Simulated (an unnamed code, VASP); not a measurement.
MgCd2SO2 in VASP and in the unnamed code

```
CELL_PARAMETERS angstrom
-2.83388 2.83388 3.68772
2.83388 -2.83388 3.68772
2.83388 2.83388 -3.68772
ATOMIC_POSITIONS crystal
Mg 0.50000 0.50000 0.00000
Cd 0.75000 0.25000 0.50000
Cd 0.25000 0.75000 0.50000
S 0.00000 0.00000 0.00000
O 0.19610 0.19610 0.00000
O 0.80390 0.80390 0.00000
```

Alike in both runs: task single point; functional PBE; k mesh 4 × 4 × 4; occupations gaussian, width 0.1 eV; no spin polarisation.

```csv
,VASP,unnamed code
version,VASP 6.6.1,unnamed code
potentials or method,"VASP PAW PBE potentials, release 64 (Mg_sv, Cd_sv_GW, S, O)","scalar-relativistic, plane waves, PAW"
plane-wave cutoff (eV),840,420
valence electrons in the cell,68,68
```

```tsv
	VASP	unnamed code	unnamed code less VASP
gap on the k mesh at the Fermi level (eV)	none	none	-
pressure (GPa)	10.7	11.2	+0.50
traceless stress, the component that is largest in VASP (GPa)	13.48	14.09	+0.609
rms of the force components (eV/Å)	2.729	2.791	+0.0620
```

Atom by atom the forces differ by 0.062 eV/Å (rms over components). A gap of «none» marks a metal or a gap that the smearing closes. With one functional, cell and mesh, what is left measures potentials, basis and numerics.

The k mesh is coarse, so the values compare programs but aren't converged.

Run times:

- unnamed code: 7.3 s of wall time on 1 thread of an Intel Xeon at 2.5 GHz (Skylake/Cascade Lake), started by `dft run input.yaml --threads 1 --pin off --max-ram 2560MiB --backend cpu --events-out ev --progress --plain --runs-dir out`.

Each time is that of a single run on a host shared with other jobs, which can slow it. A run may also have computed things that aren't shown. The unnamed code was a development build. These times show the scale of the cost.
